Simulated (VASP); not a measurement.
# Si21H8Cl4 in VASP: further runs

Runs on Si21H8Cl4. Level: LDA. Tasks: single point.

Program: VASP 6.6.1. These are calculated values, not measurements. Logs are shortened: lines on timing, memory, paths and dates and some standing lists are left out, and cuts for length are marked.

## Step 1: The cell of the first run

The cell holds a slab with vacuum, 33 atoms: a = 7.679 Å, b = 7.679 Å, c = 20.256 Å, α = 90.00°, β = 90.00°, γ = 90.00°.

## Step 2: Single point, LDA

File INCAR:

```
SYSTEM = Si21H8Cl4
PREC = Accurate ; ENCUT = 400
EDIFF = 1E-6 ; ISMEAR = 0
SIGMA = 0.05 ; LREAL = Auto
LASPH = .TRUE. ; NELM = 120
ALGO = Normal ; ISIF = 2
LWAVE = .FALSE. ; LCHARG = .FALSE.
NBANDS = 82 ; GGA_COMPAT = .FALSE.
NELMDL = -8
```

File KPOINTS:

```
Automatic mesh
0
G
  2 2 1
  0 0 0
```

File POSCAR:

```
Si21H8Cl4
1.0
    7.6791800000      0.0000000000      0.0000000000
    0.0000000000      7.6791800000      0.0000000000
    0.0000000000      0.0000000000     20.2555000000
H Si Cl
8 21 4
Direct
    0.4093920000      0.0000000000      0.0493693000
    0.0906080000      0.0000000000      0.0493693000
    0.9093920000      0.0000000000      0.0493693000
    0.5906080000      0.0000000000      0.0493693000
    0.4093920000      0.5000000000      0.0493693000
    0.0906080000      0.5000000000      0.0493693000
    0.9093920000      0.5000000000      0.0493693000
    0.5906080000      0.5000000000      0.0493693000
    0.2500000000      0.0000000000      0.0920984000
    0.7500000000      0.0000000000      0.0920984000
    0.2500000000      0.5000000000      0.0920984000
    0.7500000000      0.5000000000      0.0920984000
    0.2502123425      0.2504792781      0.1546131224
    0.7508618235      0.2502486012      0.1548853454
    0.2494058819      0.7493155601      0.1599311967
    0.7499057517      0.7494172636      0.1602767077
    0.0010584564      0.2436755528      0.2183014870
    0.5002691904      0.2417253904      0.2178370019
    0.0002785434      0.7537358440      0.2282337384
    0.4988307868      0.7531322906      0.2278113479
    0.0018235986      0.0114135913      0.2919646494
    0.4959615279      0.0100087105      0.2918627802
    0.0007173043      0.4915932154      0.2897252603
    0.4979110447      0.4900374467      0.2883839200
    0.2490017105      0.0639067294      0.3581440587
    0.7483518625      0.0684687887      0.3534358973
    0.2494592305      0.3482118416      0.3231368850
    0.7489095018      0.3504877939      0.3194573239
    0.0638468208      0.5769142696      0.4919535333
    0.3014316707      0.5559410556      0.4480328306
   -0.0754791012      0.7610552329      0.4439680619
   -0.0579737069      0.3454712581      0.4859196359
    0.0982751823      0.6462328786      0.5868583810
```

Potentials or basis: VASP PAW LDA potentials, release 64 (H, Si, Cl).

Command:

```console
cat potpaw_LDA.64/H/POTCAR potpaw_LDA.64/Si/POTCAR potpaw_LDA.64/Cl/POTCAR > POTCAR
mpirun -np 1 vasp_std > vasp.out
```

OUTCAR:

```text
SYSTEM = Si21H8Cl4
   PREC = Accurate
   ENCUT = 400
   EDIFF = 1E-6
   ISMEAR = 0
   LREAL = Auto
   LASPH = .TRUE.
   NELM = 120
   ISIF = 2
   NELMDL = -8

 ion  position               nearest neighbor table
   1  0.409  0.000  0.049-   9 1.50
   2  0.091  0.000  0.049-   9 1.50
   3  0.909  0.000  0.049-  10 1.50
   4  0.591  0.000  0.049-  10 1.50
   5  0.409  0.500  0.049-  11 1.50
   6  0.091  0.500  0.049-  11 1.50
   7  0.909  0.500  0.049-  12 1.50
   8  0.591  0.500  0.049-  12 1.50
   9  0.250  0.000  0.092-   1 1.50   2 1.50  13 2.30  15 2.37
  10  0.750  0.000  0.092-   3 1.50   4 1.50  14 2.30  16 2.37
  11  0.250  0.500  0.092-   5 1.50   6 1.50  13 2.30  15 2.36
  12  0.750  0.500  0.092-   7 1.50   8 1.50  14 2.30  16 2.36
  13  0.250  0.250  0.155-  11 2.30   9 2.30  17 2.31  18 2.31
  14  0.751  0.250  0.155-  12 2.30  10 2.30  18 2.31  17 2.31
  15  0.249  0.749  0.160-  11 2.36  20 2.36  19 2.36   9 2.37
  16  0.750  0.749  0.160-  12 2.36  20 2.36  19 2.36  10 2.37
  17  0.001  0.244  0.218-  13 2.31  14 2.31  21 2.33  23 2.39  28 2.94  27 2.97
  18  0.500  0.242  0.218-  13 2.31  14 2.31  22 2.33  24 2.38  28 2.93  27 2.99
  19  0.000  0.754  0.228-  15 2.36  21 2.36  16 2.36  23 2.37
  20  0.499  0.753  0.228-  15 2.36  22 2.36  24 2.36  16 2.36
  21  0.002  0.011  0.292-  17 2.33  26 2.35  25 2.36  19 2.36
  22  0.496  0.010  0.292-  18 2.33  26 2.35  25 2.36  20 2.36
  23  0.001  0.492  0.290-  28 2.30  27 2.31  19 2.37  17 2.39
  24  0.498  0.490  0.288-  28 2.29  27 2.31  20 2.36  18 2.38
  25  0.249  0.064  0.358-  27 2.30  21 2.36  22 2.36
  26  0.748  0.068  0.353-  28 2.27  22 2.35  21 2.35
  27  0.249  0.348  0.323-  25 2.30  23 2.31  24 2.31  17 2.97  18 2.99
  28  0.749  0.350  0.319-  26 2.27  24 2.29  23 2.30  18 2.93  17 2.94
  29  0.064  0.577  0.492-  33 2.01  32 2.01  31 2.02  30 2.04
  30  0.301  0.556  0.448-  29 2.04
  31  0.925  0.761  0.444-  29 2.02
  32  0.942  0.345  0.486-  29 2.01
  33  0.098  0.646  0.587-  29 2.01

  LATTYP: Found a simple tetragonal cell.
 ALAT       =     7.6791800000
 C/A-ratio  =     2.6377165270

  Lattice vectors:

 A1 = (   7.6791800000,   0.0000000000,   0.0000000000)
 A2 = (   0.0000000000,   7.6791800000,   0.0000000000)
 A3 = (   0.0000000000,   0.0000000000,  20.2555000000)

Analysis of symmetry for initial positions (statically):
=====================================================================
 Subroutine PRICEL returns:
 Original cell was already a primitive cell.

 Routine SETGRP: Setting up the symmetry group for a
 simple tetragonal supercell.

 Subroutine GETGRP returns: Found  1 space group operations
 (whereof  1 operations were pure point group operations)
 out of a pool of 16 trial point group operations.

The static configuration has the point symmetry C_1 .

Analysis of symmetry for dynamics (positions and initial velocities):
=====================================================================
 Subroutine PRICEL returns:
 Original cell was already a primitive cell.

 Routine SETGRP: Setting up the symmetry group for a
 simple tetragonal supercell.

 Subroutine GETGRP returns: Found  1 space group operations
 (whereof  1 operations were pure point group operations)
 out of a pool of 16 trial point group operations.

The dynamic configuration has the point symmetry C_1 .

 Subroutine INISYM returns: Found  1 space group operations
 (whereof  1 operations are pure point group operations),
 and found     1 'primitive' translations

----------------------------------------------------------------------------------------

                                     Primitive cell

  volume of cell :    1194.4629

  direct lattice vectors                    reciprocal lattice vectors
     7.679180000  0.000000000  0.000000000     0.130222237  0.000000000  0.000000000
     0.000000000  7.679180000  0.000000000     0.000000000  0.130222237  0.000000000
     0.000000000  0.000000000 20.255500000     0.000000000  0.000000000  0.049369307

  length of vectors
     7.679180000  7.679180000 20.255500000     0.130222237  0.130222237  0.049369307

  position of ions in fractional coordinates (direct lattice)
     0.409392000  0.000000000  0.049369300
     0.090608000  0.000000000  0.049369300
     0.909392000  0.000000000  0.049369300
     0.590608000  0.000000000  0.049369300
     0.409392000  0.500000000  0.049369300
     0.090608000  0.500000000  0.049369300
[... 25 lines left out ...]
     0.942026293  0.345471258  0.485919636
     0.098275182  0.646232879  0.586858381

  ion indices of the primitive-cell ions
   primitive index   ion index
                 1           1
                 2           2
                 3           3
                 4           4
                 5           5
                 6           6
[... 25 lines left out ...]
                32          32
                33          33

----------------------------------------------------------------------------------------

 KPOINTS: Automatic mesh

Automatic generation of k-mesh.
 Grid dimensions read from file:
 generate k-points for:    2    2    1

 Generating k-lattice:

  Cartesian coordinates                     Fractional coordinates (reciprocal lattice)
     0.065111119  0.000000000  0.000000000     0.500000000  0.000000000  0.000000000
     0.000000000  0.065111119  0.000000000     0.000000000  0.500000000  0.000000000
     0.000000000  0.000000000  0.049369307     0.000000000  0.000000000  1.000000000

  Length of vectors
     0.065111119  0.065111119  0.049369307

  Shift w.r.t. Gamma in fractional coordinates (k-lattice)
     0.000000000  0.000000000  0.000000000

 Subroutine IBZKPT returns following result:
 ===========================================

 Found      4 irreducible k-points:

 Following reciprocal coordinates:
            Coordinates               Weight
  0.000000  0.000000  0.000000      1.000000
  0.500000  0.000000  0.000000      1.000000
  0.000000  0.500000  0.000000      1.000000
  0.500000  0.500000  0.000000      1.000000
   k-points           NKPTS =      4   k-points in BZ     NKDIM =      4   number of bands    NBANDS=     82
   number of dos      NEDOS =    301   number of ions     NIONS =     33
   total plane-waves  NPLWV = 350000
   dimension x,y,z NGX =    50 NGY =   50 NGZ =  140
   dimension x,y,z NGXF=   100 NGYF=  100 NGZF=  280
   ions per type =               8  21   4
   NGX,Y,Z   is equivalent  to a cutoff of  10.82, 10.82, 11.49 a.u.
   NGXF,Y,Z  is equivalent  to a cutoff of  21.65, 21.65, 22.98 a.u.
 SYSTEM =  Si21H8Cl4
   PREC   = accura    normal or accurate (medium, high low for compatibility)
   ISTART =      0    job   : 0-new  1-cont  2-samecut
   ICHARG =      2    charge: 1-file 2-atom 10-const
   ISPIN  =      1    spin polarized calculation?
   LNONCOLLINEAR =      F non collinear calculations
   LSORBIT =      F    spin-orbit coupling
   LASPH  =      T    aspherical Exc in radial PAW
   ENCUT  =  400.0 eV  29.40 Ry    5.42 a.u.  12.52 12.52 33.03*2*pi/ulx,y,z
   NELM   =    120;   NELMIN=  2; NELMDL= -8     # of ELM steps
   EDIFF  = 0.1E-05   stopping-criterion for ELM
   LREAL  =      T    real-space projection
   EDIFFG = 0.1E-04   stopping-criterion for IOM
   NSW    =      0    number of steps for IOM
   IBRION =     -1    ionic relax: 0-MD 1-quasi-New 2-CG
   NFREE  =      0    steps in history (QN), initial steepest desc. (CG)
   ISIF   =      2    stress and relaxation
   ISYM   =      2    0-nonsym 1-usesym 2-fastsym
   POTIM  = 0.5000    time-step for ionic-motion
   TEBEG  =    0.0;   TEEND  =   0.0 temperature during run
   PSTRESS=    0.0 pullay stress
   NELECT =     120.0000    total number of electrons
   NUPDOWN=      -1.0000    fix difference up-down
   EMIN   =  10.00;   EMAX   =-10.00  energy-range for DOS
   EFERMI =   0.00;   METHOD = LEGACY
   ISMEAR =     0;   SIGMA  =   0.05  broadening in eV -4-tet -1-fermi 0-gaus
   EFERMI_NEDOS =   21; number of points for ismear=-14 and -15
   IALGO  =     38    algorithm
   IMIX   =      4    mixing-type and parameters
     AMIX     =   0.40;   BMIX     =  1.00
     AMIX_MAG =   1.60;   BMIX_MAG =  1.00
  volume/ion in A,a.u.               =      36.20       244.26
  Fermi-wavevector in a.u.,A,eV,Ry     =   0.761046  1.438169  7.880376  0.579191
  Thomas-Fermi vector in A             =   1.860199
   LORBIT       =      0    0 simple, 1 ext, 2 COOP (PROOUT), +10 PAW based schemes
   GGA     = CA    functional components
   LHFCALC =     F    Hartree Fock is set to
   AEXX    =    0.0000 exact exchange contribution
   IVDW    =     0    specifies the selected vdW correction
   LEPSILON=     F    determine dielectric tensor
   LRPA    =     F    only Hartree local field effects (RPA)
 non-spin polarized calculation
 Gauss-broadening in eV      SIGMA  =   0.05
  energy-cutoff  :      400.00
  volume of cell :     1194.46
 maximum number of plane-waves:     21715
   NGX = 25   NGY = 25   NGZ = 67

 number of electron     119.9999999 magnetization

 Free energy of the ion-electron system (eV)
  ---------------------------------------------------
  ext. energy  EPLUGINS =         0.00000000
  ---------------------------------------------------
  free energy    TOTEN  =      -159.66549666 eV

  energy without entropy =     -159.66549666  energy(sigma->0) =     -159.66549666

 E-fermi :  -0.1476     XC(G=0):  -5.1110

 val. band max:       -0.4426137242   @ k =   0.5000   0.5000   0.0000
 cond. band min:       0.2120743561   @ k =   0.0000   0.0000   0.0000
 fundamental gap:      0.6546880803
 Fermi energy:        -0.1475919063

 k-point     1 :       0.0000    0.0000    0.0000
  band No.  band energies     occupation
      1     -18.2692      2.00000
      2     -17.1127      2.00000
      3     -16.9967      2.00000
      4     -16.9829      2.00000
      5     -12.1991      2.00000
      6     -10.9276      2.00000
[... 64 lines left out ...]
     71       2.1398      0.00000
     72       2.1916      0.00000

 k-point     2 :       0.5000    0.0000    0.0000
  band No.  band energies     occupation
      1     -18.2679      2.00000
      2     -17.1149      2.00000
      3     -16.9967      2.00000
      4     -16.9828      2.00000
      5     -11.6536      2.00000
      6     -11.6429      2.00000
[... 64 lines left out ...]
     71       2.4315      0.00000
     72       2.4569      0.00000

 k-point     3 :       0.0000    0.5000    0.0000
  band No.  band energies     occupation
      1     -18.2671      2.00000
      2     -17.1115      2.00000
      3     -16.9954      2.00000
      4     -16.9894      2.00000
      5     -11.9851      2.00000
      6     -11.1758      2.00000
[... 64 lines left out ...]
     71       2.5360      0.00000
     72       2.5953      0.00000

 k-point     4 :       0.5000    0.5000    0.0000
  band No.  band energies     occupation
      1     -18.2659      2.00000
      2     -17.1136      2.00000
      3     -16.9954      2.00000
      4     -16.9895      2.00000
      5     -11.4318      2.00000
      6     -11.4125      2.00000
[... 64 lines left out ...]
     71       2.9185      0.00000
     72       2.9949      0.00000
 [bands above 72 left out]

------------------------ aborting loop because EDIFF is reached ----------------------------------------

  FORCE on cell =-STRESS in cart. coord.  units (eV):
  Direction    XX          YY          ZZ          XY          YZ          ZX
  --------------------------------------------------------------------------------------
  -------------------------------------------------------------------------------------
  Total       15.9030823     -4.3886205     -0.2915558     -0.1616687      0.0389921      0.0216525
  in kB       21.3313934     -5.8866193     -0.3910746     -0.2168522      0.0523015      0.0290433
  external PRESSURE =       5.0178998 kB  Pullay stress =       0.0000000 kB

 VOLUME and BASIS-vectors are now :
 -----------------------------------------------------------------------------
  energy-cutoff  :      400.00
  volume of cell :     1194.46
      direct lattice vectors                 reciprocal lattice vectors
     7.679180000  0.000000000  0.000000000     0.130222237  0.000000000  0.000000000
     0.000000000  7.679180000  0.000000000     0.000000000  0.130222237  0.000000000
     0.000000000  0.000000000 20.255500000     0.000000000  0.000000000  0.049369307

 POSITION                                       TOTAL-FORCE (eV/Angst)
 -----------------------------------------------------------------------------------
      3.14379      0.00000      1.00000        -0.442412     -0.094232     -0.041828
      0.69580      0.00000      1.00000         0.441126     -0.090887     -0.046351
      6.98338      0.00000      1.00000        -0.438814     -0.100982     -0.041858
      4.53539      0.00000      1.00000         0.435947     -0.085025     -0.031890
      3.14379      3.83959      1.00000        -0.476192      0.085826     -0.033666
      0.69580      3.83959      1.00000         0.475936      0.077934     -0.037068
[... 25 lines left out ...]
      7.23399      2.65294      9.84255         0.016583      0.025889     -0.003069
      0.75467      4.96254     11.88711        -0.006481     -0.002583     -0.038965
 -----------------------------------------------------------------------------------
    total drift:                                0.000614     -0.003071      0.009824

  FREE ENERGIE OF THE ION-ELECTRON SYSTEM (eV)
  ---------------------------------------------------
  free  energy   TOTEN  =      -159.6654966631 eV

  energy  without entropy=     -159.6654966631  energy(sigma->0) =     -159.66549666
```

Wall time 22 min (1 thread of Oxide Virtual Turin-like, shared host); peak memory 0.6 GiB.

Results:

- Free energy: -159.6655 eV
- Largest force: 0.485 eV/Å
- Band gap on the k mesh: 0.65 eV (least direct gap 0.88 eV)

Forces on the atoms (eV/Å):
```
H   -0.442 -0.094 -0.042
H    0.441 -0.091 -0.046
H   -0.439 -0.101 -0.042
H    0.436 -0.085 -0.032
H   -0.476  0.086 -0.034
H    0.476  0.078 -0.037
H   -0.470  0.081 -0.027
H    0.471  0.079 -0.025
Si  -0.017 -0.209  0.052
Si   0.029 -0.214  0.091
Si  -0.012  0.233  0.026
Si   0.000  0.231  0.090
Si   0.000 -0.002 -0.002
Si  -0.001 -0.005  0.002
Si   0.000  0.008 -0.002
Si  -0.001  0.005 -0.002
Si  -0.002  0.003  0.008
Si   0.001  0.003  0.003
Si   0.001 -0.005  0.000
Si   0.000 -0.001  0.000
Si  -0.002 -0.005  0.003
Si  -0.006 -0.006 -0.001
Si  -0.003  0.011  0.002
Si   0.001  0.011 -0.001
Si   0.002 -0.013  0.007
Si   0.009 -0.004  0.008
Si   0.003  0.010 -0.001
Si  -0.001  0.001  0.001
Si  -0.003 -0.005  0.002
Cl  -0.022  0.003  0.017
Cl   0.016 -0.026  0.023
Cl   0.017  0.026 -0.003
Cl  -0.006 -0.003 -0.039
```

Caveat: there is no dipole correction, which matters where the two faces differ.

(Part 1 of 2 ends here.)
